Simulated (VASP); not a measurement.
# PbF4 (I4/mmm) in VASP: single point with PBE

Aim: the single point of PbF4 with PBE.

Program: VASP 6.6.1. These are calculated values, not measurements. Logs are shortened: lines on timing, memory, paths and dates and some standing lists are left out, and cuts for length are marked.

## 1. The cell of the first run

It takes space group I4/mmm (No. 139, tetragonal). Conventional cell: a = 4.378 Å, b = 4.378 Å, c = 8.886 Å, α = 90.00°, β = 90.00°, γ = 90.00°. Pb (site symmetry 4/mmm) has 6 F at 1.99 to 2.19 Å within 2.6 Å. F (site symmetry 4mm) has 1 Pb at 1.99 Å within 2.6 Å. F (site symmetry mmm) has 2 Pb at 2.19 Å and 8 F at 2.96 to 3.10 Å within 3.1 Å.

## 2. Single point, PBE

Contents of INCAR:

```
ALGO     = Fast           # electronic algorithm
EDIFF    = 1E-6           # SCF threshold, eV
ENCUT    = 520            # plane-wave cutoff, eV
GGA      = PE             # functional
ISIF     = 2              # what is computed and relaxed
ISMEAR   = 0              # smearing method
LASPH    = T              # aspherical terms in the spheres
LCHARG   = F              # write CHGCAR
LREAL    = F              # projectors in reciprocal space
LWAVE    = F              # write WAVECAR
NBANDS   = 29             # bands
NELM     = 100            # most SCF steps
PREC     = Accurate       # precision mode
SIGMA    = 0.02           # smearing width, eV
```

Contents of KPOINTS:

```
k-points
0
Gamma
  10 10 10
```

Contents of POSCAR:

```
PbF4
1.0
   -2.1891874658      2.1891874658      4.4432347666
    2.1891874658     -2.1891874658      4.4432347666
    2.1891874658      2.1891874658     -4.4432347666
Pb F
1 4
Direct
    0.0000000000      0.0000000000      0.0000000000
    0.2236953708      0.2236953708      0.0000000000
    0.7763046292      0.7763046292      0.0000000000
    0.5000000000      0.0000000000      0.5000000000
    0.0000000000      0.5000000000      0.5000000000
```

Potentials or basis: VASP PAW PBE potentials, release 64 (Pb_d, F).

Run with:

```
cat potpaw_PBE.64/Pb_d/POTCAR potpaw_PBE.64/F/POTCAR > POTCAR
mpirun -np 1 vasp_std > vasp.out
```

OUTCAR:

```text
EDIFF = 1E-6
   ENCUT = 520
   GGA = PE
   ISIF = 2
   ISMEAR = 0
   LASPH = T
   LREAL = F
   NELM = 100
   PREC = Accurate

 ion  position               nearest neighbor table
   1  0.000  0.000  0.000-   2 1.99   3 1.99   4 2.19   5 2.19   5 2.19   4 2.19
   2  0.224  0.224  0.000-   1 1.99
   3  0.776  0.776  0.000-   1 1.99
   4  0.500  0.000  0.500-   1 2.19   1 2.19
   5  0.000  0.500  0.500-   1 2.19   1 2.19

  LATTYP: Found a body centered tetragonal cell.
 ALAT       =     4.3783749316
 C/A-ratio  =     2.0296273554

  Lattice vectors:

 A1 = (  -2.1891874658,   2.1891874658,   4.4432347666)
 A2 = (   2.1891874658,  -2.1891874658,   4.4432347666)
 A3 = (   2.1891874658,   2.1891874658,  -4.4432347666)

Analysis of symmetry for initial positions (statically):
=====================================================================
 Subroutine PRICEL returns:
 Original cell was already a primitive cell.

 Routine SETGRP: Setting up the symmetry group for a
 body centered tetragonal supercell.

 Subroutine GETGRP returns: Found 16 space group operations
 (whereof 16 operations were pure point group operations)
 out of a pool of 16 trial point group operations.

The static configuration has the point symmetry D_4h.

Analysis of symmetry for dynamics (positions and initial velocities):
=====================================================================
 Subroutine PRICEL returns:
 Original cell was already a primitive cell.

 Routine SETGRP: Setting up the symmetry group for a
 body centered tetragonal supercell.

 Subroutine GETGRP returns: Found 16 space group operations
 (whereof 16 operations were pure point group operations)
 out of a pool of 16 trial point group operations.

The dynamic configuration has the point symmetry D_4h.

 Subroutine INISYM returns: Found 16 space group operations
 (whereof 16 operations are pure point group operations),
 and found     1 'primitive' translations

----------------------------------------------------------------------------------------

                                     Primitive cell

  volume of cell :      85.1776

  direct lattice vectors                    reciprocal lattice vectors
[... 90 lines left out ...]
   LASPH  =      T    aspherical Exc in radial PAW
   ENCUT  =  520.0 eV  38.22 Ry    6.18 a.u.  10.07 10.07 10.07*2*pi/ulx,y,z
   NELM   =    100;   NELMIN=  2; NELMDL= -5     # of ELM steps
   EDIFF  = 0.1E-05   stopping-criterion for ELM
   LREAL  =      F    real-space projection
   EDIFFG = 0.1E-04   stopping-criterion for IOM
   NSW    =      0    number of steps for IOM
   IBRION =     -1    ionic relax: 0-MD 1-quasi-New 2-CG
   NFREE  =      0    steps in history (QN), initial steepest desc. (CG)
   ISIF   =      2    stress and relaxation
   ISYM   =      2    0-nonsym 1-usesym 2-fastsym
   POTIM  = 0.5000    time-step for ionic-motion
   TEBEG  =    0.0;   TEEND  =   0.0 temperature during run
   PSTRESS=    0.0 pullay stress
   NELECT =      42.0000    total number of electrons
   NUPDOWN=      -1.0000    fix difference up-down
   EMIN   =  10.00;   EMAX   =-10.00  energy-range for DOS
   EFERMI =   0.00;   METHOD = LEGACY
   ISMEAR =     0;   SIGMA  =   0.02  broadening in eV -4-tet -1-fermi 0-gaus
   EFERMI_NEDOS =   21; number of points for ismear=-14 and -15
   IALGO  =     68    algorithm
   IMIX   =      4    mixing-type and parameters
     AMIX     =   0.40;   BMIX     =  1.00
     AMIX_MAG =   1.60;   BMIX_MAG =  1.00
  volume/ion in A,a.u.               =      17.04       114.96
  Fermi-wavevector in a.u.,A,eV,Ry     =   1.293350  2.444078 22.759218  1.672755
  Thomas-Fermi vector in A             =   2.425001
   LORBIT       =      0    0 simple, 1 ext, 2 COOP (PROOUT), +10 PAW based schemes
   GGA     = PE    functional components
   LHFCALC =     F    Hartree Fock is set to
   AEXX    =    0.0000 exact exchange contribution
   IVDW    =     0    specifies the selected vdW correction
   LEPSILON=     F    determine dielectric tensor
   LRPA    =     F    only Hartree local field effects (RPA)
 non-spin polarized calculation
 RMM-DIIS sequential band-by-band and
 Gauss-broadening in eV      SIGMA  =   0.02
  energy-cutoff  :      520.00
  volume of cell :       85.18
 maximum number of plane-waves:      2336
   NGX = 21   NGY = 21   NGZ = 21

 number of electron      41.9999982 magnetization

 Free energy of the ion-electron system (eV)
  ---------------------------------------------------
  ext. energy  EPLUGINS =         0.00000000
  ---------------------------------------------------
  free energy    TOTEN  =       -19.97602137 eV

  energy without entropy =      -19.97602137  energy(sigma->0) =      -19.97602137

 E-fermi :  -2.2913     XC(G=0):  -8.5097

 val. band max:       -2.3886655433   @ k =   0.5000   0.5000   0.0000
 cond. band min:      -0.3865878097   @ k =   0.0000   0.0000   0.0000
 fundamental gap:      2.0020777336
 Fermi energy:        -2.2913164468

 k-point     1 :       0.0000    0.0000    0.0000
  band No.  band energies     occupation
      1     -22.9947      2.00000
      2     -22.7858      2.00000
      3     -22.7425      2.00000
      4     -22.1216      2.00000
      5     -16.4378      2.00000
      6     -16.4188      2.00000
[... 757 lines left out ...]
     28      12.4897      0.00000
     29      13.2068      0.00000

 [... further k-points ...]

------------------------ aborting loop because EDIFF is reached ----------------------------------------

  FORCE on cell =-STRESS in cart. coord.  units (eV):
  Direction    XX          YY          ZZ          XY          YZ          ZX
  --------------------------------------------------------------------------------------
  -------------------------------------------------------------------------------------
  Total       -0.0497467     -0.0497467      0.2960601      0.0000000      0.0000000      0.0000000
  in kB       -0.9357290     -0.9357290      5.5688467      0.0000000      0.0000000      0.0000000
  external PRESSURE =       1.2324629 kB  Pullay stress =       0.0000000 kB

 VOLUME and BASIS-vectors are now :
 -----------------------------------------------------------------------------
  energy-cutoff  :      520.00
  volume of cell :       85.18
      direct lattice vectors                 reciprocal lattice vectors
    -2.189187466  2.189187466  4.443234767     0.000000000  0.228395242  0.112530628
     2.189187466 -2.189187466  4.443234767     0.228395242  0.000000000  0.112530628
     2.189187466  2.189187466 -4.443234767     0.228395242  0.228395242  0.000000000

 POSITION                                       TOTAL-FORCE (eV/Angst)
 -----------------------------------------------------------------------------------
      0.00000      0.00000      0.00000         0.000000      0.000000      0.000000
      0.00000      0.00000      1.98786        -0.000000     -0.000000      0.117214
      0.00000      0.00000      6.89861        -0.000000     -0.000000     -0.117214
      0.00000      2.18919      0.00000         0.000000      0.000000     -0.000000
      2.18919      0.00000      0.00000         0.000000      0.000000     -0.000000
 -----------------------------------------------------------------------------------
    total drift:                               -0.000000     -0.000000      0.000000

  FREE ENERGIE OF THE ION-ELECTRON SYSTEM (eV)
  ---------------------------------------------------
  free  energy   TOTEN  =       -19.9760213747 eV

  energy  without entropy=      -19.9760213747  energy(sigma->0) =      -19.97602137
```

stdout:

```text
POSCAR found type information on POSCAR PbF
 POSCAR found :  2 types and       5 ions
 scaLAPACK will be used
 LDA part: xc-table for (Slater+PW92), standard interpolation
 POSCAR, INCAR and KPOINTS ok, starting setup
 FFT: planning ... GRIDC
 FFT: planning ... GRID_SOFT
 FFT: planning ... GRID
 WAVECAR not read
 entering main loop
```

Wall time 7.2 min (1 thread of Intel Xeon Platinum 8259CL at 2.50GHz (Skylake/Cascade Lake), shared host); peak memory 0.38 GiB.

Results:

```
Free energy            : -19.9760 eV
Pressure               : 0.1 GPa
Largest force          : 0.117 eV/Å
Band gap on the k mesh : 2.00 eV (least direct gap 2.26 eV)
```

Forces in eV/Å, atoms in the order of the input:
```
Pb   0.000  0.000  0.000
F    0.000  0.000  0.117
F    0.000  0.000 -0.117
F    0.000  0.000  0.000
F    0.000  0.000  0.000
```

Levels at points of the mesh, in eV from the valence-band top:
| k point | band 18 | band 19 | band 20 | band 21 | band 22 | band 23 | band 24 | band 25 |
| --- | --- | --- | --- | --- | --- | --- | --- | --- |
| (0.00, 0.00, 0.00) | -0.71 | -0.71 | -0.25 | -0.25 | 2.00 | 10.44 | 11.64 | 11.64 |
| (0.50, 0.00, 0.00) | -0.56 | -0.54 | -0.38 | -0.23 | 3.71 | 8.60 | 10.95 | 11.35 |
| (0.50, 0.50, 0.00) | -0.46 | -0.34 | -0.28 | 0.00 | 4.98 | 8.35 | 8.62 | 10.66 |
| (0.50, 0.50, 0.50) | -0.68 | -0.68 | -0.12 | -0.12 | 2.54 | 9.60 | 11.75 | 11.87 |

Caveat: spin-orbit coupling is left out, which moves the levels of the heavy elements.
